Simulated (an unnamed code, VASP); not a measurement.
# One calculation of NbP, two programs

```xyz
4
Lattice="-1.6692 1.6692 5.7320 1.6692 -1.6692 5.7320 1.6692 1.6692 -5.7320" Properties=species:S:1:pos:R:3 pbc="T T T"
Nb    0.0000    0.0000    8.5960
Nb    1.6692    0.0000    5.7300
P     0.0000    0.0000    3.8153
P     1.6692    0.0000    0.9493
```

Alike in both runs: task single point; functional LDA; k mesh 10 × 10 × 10; occupations fermi-dirac, width 0.02 eV; no spin polarisation.

|  | VASP | unnamed code |
| --- | --- | --- |
| version | VASP 6.6.1 | unnamed code |
| potentials or method | VASP PAW LDA potentials, release 64 (Nb_sv, P) | plane waves, PAW |
| plane-wave cutoff (eV) | 520 | 420 |
| valence electrons in the cell | 36 | 36 |

VASP gave:

* pressure (GPa): -8.0
* traceless stress, the component that is largest in VASP (GPa): -0.06
* rms of the force components (eV/Å): 0.010

**Question.** Estimate the unnamed code's values.

**Answer.** Pressure (GPa): -7.9; traceless stress, the component that is largest in VASP (GPa): -0.05; rms of the force components (eV/Å): 0.010.

LDA's correlation is that of Perdew and Zunger in VASP and of Perdew and Wang (1992) in the unnamed code. Atom by atom the forces differ by 0.000 eV/Å (rms over components).

Run times:

|  | VASP | unnamed code |
| --- | --- | --- |
| wall time | not given | 16 s |
| run on | 1 core | 2 threads |
| processor | Intel Xeon Platinum 8488C (Sapphire Rapids) | Arm Neoverse N1 |
| launch command | `mpirun -np 1 vasp_std > vasp.out` | `dft run input.yaml --threads 2 --pin off --max-ram 2211MiB --backend cpu --events-out ev --progress --plain --runs-dir out` |

Each run was timed once on a host shared with other jobs, which can slow it. A run may also have computed things that aren't shown. The unnamed code was a development build.
